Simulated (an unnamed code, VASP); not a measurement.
## Cd3Te2: VASP beside the unnamed code

```
Cd Te
1.0
     4.64009    0.00000    0.00000
     0.00000    4.64009    0.00000
     0.00000    0.00000    9.52894
Cd Te
3 2
Direct
  0.50000 0.50000 0.35765
  0.50000 0.50000 0.64235
  0.00000 0.00000 0.00000
  0.00000 0.50000 0.17589
  0.50000 0.00000 0.82411
```

Alike in both runs: functional PBE; k mesh 4 × 4 × 2; occupations gaussian, width 0.2 eV; no spin polarisation.

The unnamed code relaxed the structure, and its values are those at the end. VASP's run is a single point on that final structure, the one shown.

|  | VASP | unnamed code |
| --- | --- | --- |
| version | VASP 6.6.1 | unnamed code |
| potentials or method | VASP PAW PBE potentials, release 64 (Cd, Te) | scalar-relativistic, plane waves, PAW |
| plane-wave cutoff (eV) | 520 | 420 |
| valence electrons in the cell | 48 | 92 |

The unnamed code gave:

```
gap on the k mesh at the Fermi level (eV) : 0.17
least direct gap on the mesh (eV)         : 0.17
pressure (GPa)                            : 0.2
rms of the force components (eV/Å)        : 0.007
```

Q: Which values does VASP return?

A: gap on the k mesh at the Fermi level (eV): 0.17; least direct gap on the mesh (eV): 0.17; pressure (GPa): 0.3; rms of the force components (eV/Å): 0.003.

VASP's potentials hold 48 valence electrons a cell and the unnamed code's 92, so a difference there can come from the potentials and not from the codes.

Neither program's run includes spin-orbit coupling.

Cost of the runs:

|  | VASP | unnamed code |
| --- | --- | --- |
| wall time | not given | 51 s |
| run on | 1 core | 1 thread |
| processor | Intel Xeon 8259CL | Arm Neoverse V2 |
| launch command | `mpirun -np 1 vasp_std > vasp.out` | `dft run input.yaml --threads 1 --pin off --max-ram 2560MiB --backend cpu --events-out ev --progress --plain --runs-dir out` |

Each time is that of a single run on a shared host, so it is rough. The unnamed code's time covers its whole relaxation, of 5 steps. The unnamed code was a development build. These times show the scale of the cost.
